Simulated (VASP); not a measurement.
# Au (Pm-3m) in VASP: further runs

The runs below take Au through single point, with PBE.

Program: VASP 6.6.1. These are calculated values, not measurements. Logs are shortened: lines on timing, memory, paths and dates and some standing lists are left out, and cuts for length are marked.

**1. The cell of the first run**

Symmetry: Pm-3m, No. 221, cubic system. Conventional cell: a = 2.692 Å, b = 2.692 Å, c = 2.692 Å, α = 90.00°, β = 90.00°, γ = 90.00°. Au (site symmetry m-3m) has 6 Au at 2.69 Å within 3.5 Å.

**2. Single point, PBE (volume scaled by 0.9405)**

INCAR reads:

```
SYSTEM = Au
ALGO     = Normal         ! electronic algorithm
EDIFF    = 1E-6           ! SCF threshold, eV
ENCUT    = 520            ! plane-wave cutoff, eV
GGA      = PE             ! functional
ISIF     = 2              ! what is computed and relaxed
ISMEAR   = -1             ! smearing method
LASPH    = .True.         ! aspherical terms in the spheres
LCHARG   = .False.        ! write CHGCAR
LREAL    = .False.        ! projectors in reciprocal space
LWAVE    = .False.        ! write WAVECAR
NBANDS   = 12             ! bands
NELM     = 100            ! most SCF steps
PREC     = Accurate       ! precision mode
SIGMA    = 0.08           ! smearing width, eV
```

KPOINTS reads:

```
k-points
0
Gamma
  12 12 12
  0 0 0
```

POSCAR reads:

```
Au
1.0
    2.6922198243      0.0000000000      0.0000000000
    0.0000000000      2.6922198243      0.0000000000
    0.0000000000      0.0000000000      2.6922198243
Au
1
Direct
    0.0000000000      0.0000000000      0.0000000000
```

Potentials or basis: VASP PAW PBE potentials, release 64 (Au).

Started as:

```bash
> cat potpaw_PBE.64/Au/POTCAR > POTCAR
> mpirun -np 1 vasp_std > vasp.out
```

OUTCAR:

```text
SYSTEM = Au
   EDIFF = 1E-6
   ENCUT = 520
   GGA = PE
   ISIF = 2
   ISMEAR = -1
   LASPH = .True.
   LREAL = .False.
   NELM = 100
   PREC = Accurate

 ion  position               nearest neighbor table
   1  0.000  0.000  0.000-

  LATTYP: Found a simple cubic cell.
 ALAT       =     2.6922198243

  Lattice vectors:

 A1 = (   2.6922198243,   0.0000000000,   0.0000000000)
 A2 = (   0.0000000000,   2.6922198243,   0.0000000000)
 A3 = (   0.0000000000,   0.0000000000,   2.6922198243)

Analysis of symmetry for initial positions (statically):
=====================================================================
 Subroutine PRICEL returns:
 Original cell was already a primitive cell.

 Routine SETGRP: Setting up the symmetry group for a
 simple cubic supercell.

 Subroutine GETGRP returns: Found 48 space group operations
 (whereof 48 operations were pure point group operations)
 out of a pool of 48 trial point group operations.

The static configuration has the point symmetry O_h .

Analysis of symmetry for dynamics (positions and initial velocities):
=====================================================================
 Subroutine PRICEL returns:
 Original cell was already a primitive cell.

 Routine SETGRP: Setting up the symmetry group for a
 simple cubic supercell.

 Subroutine GETGRP returns: Found 48 space group operations
 (whereof 48 operations were pure point group operations)
 out of a pool of 48 trial point group operations.

The dynamic configuration has the point symmetry O_h .

 Subroutine INISYM returns: Found 48 space group operations
 (whereof 48 operations are pure point group operations),
 and found     1 'primitive' translations

----------------------------------------------------------------------------------------

                                     Primitive cell

  volume of cell :      19.5133

  direct lattice vectors                    reciprocal lattice vectors
     2.692219824  0.000000000  0.000000000     0.371440694  0.000000000  0.000000000
     0.000000000  2.692219824  0.000000000     0.000000000  0.371440694  0.000000000
     0.000000000  0.000000000  2.692219824     0.000000000  0.000000000  0.371440694

  length of vectors
     2.692219824  2.692219824  2.692219824     0.371440694  0.371440694  0.371440694

  position of ions in fractional coordinates (direct lattice)
     0.000000000  0.000000000  0.000000000

  ion indices of the primitive-cell ions
[... 80 lines left out ...]
   ISIF   =      2    stress and relaxation
   ISYM   =      2    0-nonsym 1-usesym 2-fastsym
   POTIM  = 0.5000    time-step for ionic-motion
   TEBEG  =    0.0;   TEEND  =   0.0 temperature during run
   PSTRESS=    0.0 pullay stress
   NELECT =      11.0000    total number of electrons
   NUPDOWN=      -1.0000    fix difference up-down
   EMIN   =  10.00;   EMAX   =-10.00  energy-range for DOS
   EFERMI =   0.00;   METHOD = LEGACY
   ISMEAR =    -1;   SIGMA  =   0.08  broadening in eV -4-tet -1-fermi 0-gaus
   EFERMI_NEDOS =   21; number of points for ismear=-14 and -15
   IALGO  =     38    algorithm
   IMIX   =      4    mixing-type and parameters
     AMIX     =   0.40;   BMIX     =  1.00
     AMIX_MAG =   1.60;   BMIX_MAG =  1.00
  volume/ion in A,a.u.               =      19.51       131.68
  Fermi-wavevector in a.u.,A,eV,Ry     =   1.352369  2.555607 24.883721  1.828902
  Thomas-Fermi vector in A             =   2.479713
   LORBIT       =      0    0 simple, 1 ext, 2 COOP (PROOUT), +10 PAW based schemes
   GGA     = PE    functional components
   LHFCALC =     F    Hartree Fock is set to
   AEXX    =    0.0000 exact exchange contribution
   IVDW    =     0    specifies the selected vdW correction
   LEPSILON=     F    determine dielectric tensor
   LRPA    =     F    only Hartree local field effects (RPA)
 non-spin polarized calculation
  energy-cutoff  :      520.00
  volume of cell :       19.51
 maximum number of plane-waves:       552
   NGX = 11   NGY = 11   NGZ = 11

 number of electron      11.0000001 magnetization

 Free energy of the ion-electron system (eV)
  ---------------------------------------------------
  ext. energy  EPLUGINS =         0.00000000
  ---------------------------------------------------
  free energy    TOTEN  =        -2.99725158 eV

  energy without entropy =       -2.98994281  energy(sigma->0) =       -2.99359719

 E-fermi :   7.1114     XC(G=0): -11.7816

 val. band max:        7.0396474819   @ k =   0.5000   0.5000   0.5000
 cond. band min:       7.1793361625   @ k =   0.4167   0.1667   0.1667
 fundamental gap:      0.1396886807
 Fermi energy:         7.1114289119

 k-point     1 :       0.0000    0.0000    0.0000
  band No.  band energies     occupation
      1      -1.1600      2.00000
      2       1.0686      2.00000
      3       1.0686      2.00000
      4       5.6753      2.00000
      5       5.6753      2.00000
      6       5.6753      2.00000
      7      21.2987      0.00000
      8      21.2987      0.00000
      9      21.2987      0.00000
     10      26.4161      0.00000
     11      28.9218      0.00000
     12      28.9218      0.00000
[... 331 lines left out ...]
 k-point    24 :       0.4167    0.3333    0.0000
  band No.  band energies     occupation
      1       1.6161      2.00000
      2       1.7650      2.00000
      3       4.3819      2.00000
      4       4.6823      2.00000
      5       4.9000      2.00000
      6       7.6769      0.00170
      7      12.2256      0.00000
      8      17.1331      0.00000
      9      21.2682      0.00000
     10      27.0504      0.00000
     11      29.5938      0.00000
     12      29.9466      0.00000

 [... further k-points ...]

------------------------ aborting loop because EDIFF is reached ----------------------------------------

  FORCE on cell =-STRESS in cart. coord.  units (eV):
  Direction    XX          YY          ZZ          XY          YZ          ZX
  --------------------------------------------------------------------------------------
  -------------------------------------------------------------------------------------
  Total        0.9047176      0.9047176      0.9047176      0.0000000      0.0000000     -0.0000000
  in kB       74.2834499     74.2834499     74.2834499      0.0000000      0.0000000     -0.0000000
  external PRESSURE =      74.2834499 kB  Pullay stress =       0.0000000 kB

 VOLUME and BASIS-vectors are now :
 -----------------------------------------------------------------------------
  energy-cutoff  :      520.00
  volume of cell :       19.51
      direct lattice vectors                 reciprocal lattice vectors
     2.692219824  0.000000000  0.000000000     0.371440694  0.000000000  0.000000000
     0.000000000  2.692219824  0.000000000     0.000000000  0.371440694  0.000000000
     0.000000000  0.000000000  2.692219824     0.000000000  0.000000000  0.371440694

 POSITION                                       TOTAL-FORCE (eV/Angst)
 -----------------------------------------------------------------------------------
      0.00000      0.00000      0.00000         0.000000      0.000000      0.000000
 -----------------------------------------------------------------------------------
    total drift:                                0.000000      0.000000      0.000000

  FREE ENERGIE OF THE ION-ELECTRON SYSTEM (eV)
  ---------------------------------------------------
  free  energy   TOTEN  =        -2.9972515752 eV

  energy  without entropy=       -2.9899428054  energy(sigma->0) =       -2.99359719
```

Wall time 14 s (1 thread of Intel Xeon 8259CL, shared host); peak memory 0.14 GiB.

What came out:

| Property | Result |
| --- | --- |
| Free energy | -2.9973 eV |
| Pressure | 7.4 GPa |

Caveat: the cell differs from its parent crystal (volume scaled by 0.9405); spin-orbit coupling is left out, which moves the levels of the heavy elements.

**3. Single point, PBE (volume scaled by 0.97)**

INCAR reads:

```
PREC = Accurate
ENCUT = 520
EDIFF = 1E-6
ISMEAR = -1
SIGMA = 0.08
LREAL = False
LASPH = True
NELM = 60
ALGO = Normal
ISIF = 2
LWAVE = False
LCHARG = False
GGA = PE
NBANDS = 12
```

KPOINTS reads:

```
Automatic mesh
0
Gamma
  12 12 12
```

POSCAR reads:

```
Au
1.0
    2.7200788651      0.0000000000      0.0000000000
    0.0000000000      2.7200788651      0.0000000000
    0.0000000000      0.0000000000      2.7200788651
Au
1
Direct
    0.0000000000      0.0000000000      0.0000000000
```

Potentials or basis: VASP PAW PBE potentials, release 64 (Au).

Started as:

```bash
> cat potpaw_PBE.64/Au/POTCAR > POTCAR
> mpirun -np 1 vasp_std > vasp.out
```

OUTCAR:

```text
PREC = Accurate
   ENCUT = 520
   EDIFF = 1E-6
   ISMEAR = -1
   LREAL = False
   LASPH = True
   NELM = 60
   ISIF = 2
   GGA = PE

 ion  position               nearest neighbor table
   1  0.000  0.000  0.000-

  LATTYP: Found a simple cubic cell.
 ALAT       =     2.7200788651

  Lattice vectors:

 A1 = (   2.7200788651,   0.0000000000,   0.0000000000)
 A2 = (   0.0000000000,   2.7200788651,   0.0000000000)
[... 536 lines left out ...]
     10      26.4449      0.00000
     11      28.9152      0.00000
     12      29.2206      0.00000

 [... further k-points ...]

------------------------ aborting loop because EDIFF is reached ----------------------------------------

  FORCE on cell =-STRESS in cart. coord.  units (eV):
  Direction    XX          YY          ZZ          XY          YZ          ZX
  --------------------------------------------------------------------------------------
  -------------------------------------------------------------------------------------
  Total        0.4115529      0.4115529      0.4115529      0.0000000      0.0000000      0.0000000
  in kB       32.7636096     32.7636096     32.7636096      0.0000000      0.0000000      0.0000000
  external PRESSURE =      32.7636096 kB  Pullay stress =       0.0000000 kB

 VOLUME and BASIS-vectors are now :
 -----------------------------------------------------------------------------
  energy-cutoff  :      520.00
  volume of cell :       20.13
      direct lattice vectors                 reciprocal lattice vectors
     2.720078865  0.000000000  0.000000000     0.367636399  0.000000000  0.000000000
     0.000000000  2.720078865  0.000000000     0.000000000  0.367636399  0.000000000
     0.000000000  0.000000000  2.720078865     0.000000000  0.000000000  0.367636399

 POSITION                                       TOTAL-FORCE (eV/Angst)
 -----------------------------------------------------------------------------------
      0.00000      0.00000      0.00000         0.000000      0.000000      0.000000
 -----------------------------------------------------------------------------------
    total drift:                               -0.000000      0.000000      0.000000

  FREE ENERGIE OF THE ION-ELECTRON SYSTEM (eV)
  ---------------------------------------------------
  free  energy   TOTEN  =        -3.0178766187 eV

  energy  without entropy=       -3.0108946309  energy(sigma->0) =       -3.01438562
```

OSZICAR:

```text
N       E                     dE             d eps       ncg     rms          rms(c)
DAV:   1     0.483813862551E+02    0.48381E+02   -0.54978E+03  2152   0.805E+02
DAV:   2    -0.261876363867E+01   -0.51000E+02   -0.48030E+02  2348   0.180E+02
DAV:   3    -0.329772057495E+01   -0.67896E+00   -0.67818E+00  2396   0.199E+01
DAV:   4    -0.330062017022E+01   -0.28996E-02   -0.28995E-02  2300   0.148E+00
DAV:   5    -0.330064796925E+01   -0.27799E-04   -0.27799E-04  2420   0.141E-01    0.702E+00
DAV:   6    -0.303060400120E+01    0.27004E+00   -0.86568E-01  2132   0.712E+00    0.484E+00
DAV:   7    -0.302023882545E+01    0.10365E-01   -0.21668E-02  2292   0.118E+00    0.265E+00
DAV:   8    -0.301787091200E+01    0.23679E-02   -0.10369E-03  2244   0.238E-01    0.117E-01
DAV:   9    -0.301787045779E+01    0.45421E-06   -0.34945E-05  2296   0.452E-02    0.146E-02
DAV:  10    -0.301787670302E+01   -0.62452E-05   -0.36999E-06  2284   0.176E-02    0.149E-03
DAV:  11    -0.301787661869E+01    0.84333E-07   -0.42636E-08  1192   0.140E-03
   1 F= -.30178766E+01 E0= -.30143856E+01  d E =-.698199E-02
```

stdout:

```text
POSCAR found type information on POSCAR Au
 POSCAR found :  1 types and       1 ions
 scaLAPACK will be used
 LDA part: xc-table for (Slater+PW92), standard interpolation
 POSCAR, INCAR and KPOINTS ok, starting setup
 FFT: planning ... GRIDC
 FFT: planning ... GRID_SOFT
 FFT: planning ... GRID
 WAVECAR not read
 entering main loop
```

It took 15 s on 1 thread of Intel Xeon 8259CL, shared host; peak memory 0.14 GiB.

What came out:

* Free energy: -3.0179 eV
* Pressure: 3.3 GPa

Levels at points of the mesh, in eV from the Fermi level:
```tsv
k point	band 1	band 2	band 3	band 4	band 5	band 6	band 7	band 8	band 9	band 10
(0.00, 0.00, 0.00)	-8.01	-5.82	-5.82	-1.44	-1.44	-1.44	14.01	14.01	14.01	18.97
(0.50, 0.00, 0.00)	-5.88	-5.40	-2.94	-2.94	-1.30	-0.55	2.18	16.37	18.60	19.26
(0.50, 0.50, 0.00)	-5.77	-5.04	-2.68	-2.68	-0.24	3.84	3.84	6.67	11.63	20.65
(0.50, 0.50, 0.50)	-5.07	-5.07	-5.07	-0.15	-0.15	8.56	8.56	8.56	10.12	12.65
```

Caveat: the cell differs from its parent crystal (volume scaled by 0.97); spin-orbit coupling is left out, which moves the levels of the heavy elements.

**4. Single point, PBE**

This run uses another cell than the first one, of 20.75 Å³/atom, 1.063 times its volume.

INCAR reads:

```
  PREC = Accurate
  ENCUT = 520
  EDIFF = 1E-7
  ISMEAR = -1
  SIGMA = 0.08
  LREAL = False
  LASPH = True
  NELM = 80
  ALGO = Normal
  ISIF = 2
  LWAVE = False
  LCHARG = False
  GGA = PE
  NBANDS = 12
```

KPOINTS reads:

```
regular mesh
0
Gamma
  12 12 12
```

POSCAR reads:

```
Au
1.0
    2.7478366890      0.0000000000      0.0000000000
    0.0000000000      2.7478366890      0.0000000000
    0.0000000000      0.0000000000      2.7478366890
Au
1
Direct
    0.0000000000      0.0000000000      0.0000000000
```

Started as:

```bash
> cat potpaw_PBE.64/Au/POTCAR > POTCAR
> mpirun -np 1 vasp_std > vasp.out
```

Wall time 17 s (1 thread of Intel Xeon 8259CL, shared host); peak memory 0.14 GiB.

The run converged. Its results:

| Item | Value |
| --- | --- |
| Free energy | -3.0241 eV |
| Pressure | -0.2 GPa |

Levels at points of the mesh, in eV from the Fermi level:
| k point | band 2 | band 3 | band 4 | band 5 | band 6 | band 7 | band 8 | band 9 |
| --- | --- | --- | --- | --- | --- | --- | --- | --- |
| (0.00, 0.00, 0.00) | -5.62 | -5.62 | -1.45 | -1.45 | -1.45 | 13.83 | 13.83 | 13.83 |
| (0.50, 0.00, 0.00) | -5.22 | -2.87 | -2.87 | -1.32 | -0.43 | 2.03 | 16.32 | 18.42 |
| (0.50, 0.50, 0.00) | -4.88 | -2.62 | -2.62 | -0.32 | 3.84 | 3.84 | 6.37 | 11.44 |
| (0.50, 0.50, 0.50) | -4.89 | -4.89 | -0.22 | -0.22 | 8.40 | 8.40 | 8.40 | 10.16 |

Caveat: spin-orbit coupling is left out, which moves the levels of the heavy elements.

(Continued in part 2 of 2.)
